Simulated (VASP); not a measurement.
A run of VASP 6.6.1 is set up as follows.

POSCAR

```
VN
1.0
    0.0000000000      2.0650000000      2.0650000000
    2.0650000000      0.0000000000      2.0650000000
    2.0650000000      2.0650000000      0.0000000000
V N
1 1
Direct
    0.0000000000      0.0000000000      0.0000000000
    0.5000000000      0.5000000000      0.5000000000
```

The input INCAR.step1:

```
SYSTEM = VN
PREC = Accurate
ENCUT = 660
ISMEAR = -1
SIGMA = 0.1
LREAL = .False.
LASPH = .True.
NELM = 120
NBANDS = 16
GGA = PE
ALGO = Normal
EDIFF = 1E-5
LWAVE = .True.
LCHARG = .False.
GGA_COMPAT = .False.
```

The input INCAR.step2:

```
SYSTEM = VN
PREC = Accurate
ENCUT = 660
EDIFF = 1E-6
ISMEAR = -1
SIGMA = 0.1
LREAL = .False.
LASPH = .True.
NELM = 120
ALGO = Normal
ISIF = 2
LWAVE = .False.
LCHARG = .False.
METAGGA = R2SCAN
LMIXTAU = .True.
NBANDS = 16
ISTART = 1
GGA_COMPAT = .False.
```

Contents of KPOINTS:

```
Automatic mesh
0
Gamma
  4 4 4
  0.5 0.5 0.5
```

Potentials or basis: VASP PAW PBE potentials, release 64 (V_sv, N).

Launch:

```bash
$ cat potpaw_PBE.64/V_sv/POTCAR potpaw_PBE.64/N/POTCAR > POTCAR
$ cp INCAR.step1 INCAR
$ mpirun -np 1 vasp_std > vasp.out
$ cp INCAR.step2 INCAR
$ mpirun -np 1 vasp_std > vasp.out
```

Q: Estimate the pressure.

A: -5.7 GPa.

Q: What does it give for the band gap on the k mesh?

A: Zero (band 9 reaches 12.23 eV, above the bottom of band 10 at 10.79 eV).

Caveat: the k points lie up to 0.66 Å⁻¹ apart; the PAW data sets were made with another functional, which shifts forces and pressure a little; the run has no spin polarisation. With open d or f shells a metallic result of r2SCAN can be an artefact of self-interaction; +U or a hybrid may open a gap.

Timing: the r2SCAN single point behind this (2 atoms in its input) took 11 s of wall time on one MPI rank of AMD EPYC 9R45 (Zen 5). The host was shared, so the time is rough.
